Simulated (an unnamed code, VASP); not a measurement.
# Two plane-wave programs on ZnCu2SnS4

```
Zn Cu Sn S
1.0
    -2.71710    2.71710    5.42480
     2.71710   -2.71710    5.42480
     2.71710    2.71710   -5.42480
Zn Cu Sn S
1 2 1 4
Cartesian
  2.7171 0.0000 2.7124
  0.0000 0.0000 0.0000
  0.0000 2.7171 2.7124
  0.0000 0.0000 5.4248
  4.1093 1.3227 1.3910
  1.3227 1.3249 -1.3910
  -1.3922 1.3944 6.8158
  1.3944 1.3922 4.0338
```

Alike in both runs: task electric field gradients; functional PBE; k mesh 7 × 7 × 7; occupations fermi-dirac, width 0.02 eV; no spin polarisation.

|  | VASP | unnamed code |
| --- | --- | --- |
| version | VASP 6.6.1 | unnamed code |
| potentials or method | VASP PAW PBE potentials, release 64 (Zn, Cu, Sn_d, S) | plane-wave PAW, scalar-relativistic |
| plane-wave cutoff (eV) | 520 | 420 |
| valence electrons in the cell | 72 | 88 |

|  | VASP | unnamed code | unnamed code less VASP |
| --- | --- | --- | --- |
| pressure (GPa) | 2.1 | 2.1 | -0.05 |
| traceless stress, the component that is largest in VASP (GPa) | -0.07 | -0.07 | +0.004 |
| rms of the force components (eV/Å) | 0.236 | 0.251 | +0.0150 |
| size of Vzz on the site where it differs most (V/Å²) | 99.7 | 102.0 | +2.22 |

Atom by atom the forces differ by 0.016 eV/Å (rms over components). With one functional, cell and mesh, what is left measures potentials, basis and numerics. VASP's potentials hold 72 valence electrons a cell and the unnamed code's 88, so a difference there can come from the potentials and not from the codes.

Time and hardware:

|  | VASP | unnamed code |
| --- | --- | --- |
| wall time | not given | 88 s |
| run on | 1 core | 1 thread |
| processor | Intel Xeon Platinum 8259CL (Skylake/Cascade Lake) | Arm Neoverse V1 |
| launch command | `mpirun -np 1 vasp_std > vasp.out` | `dft run input.yaml --threads 1 --pin off --max-ram 3072MiB --backend cpu --events-out ev --progress --plain --runs-dir out` |

Each run was timed once on a shared host, so it is rough. A run may also have computed things that aren't shown. The unnamed code was a development build.
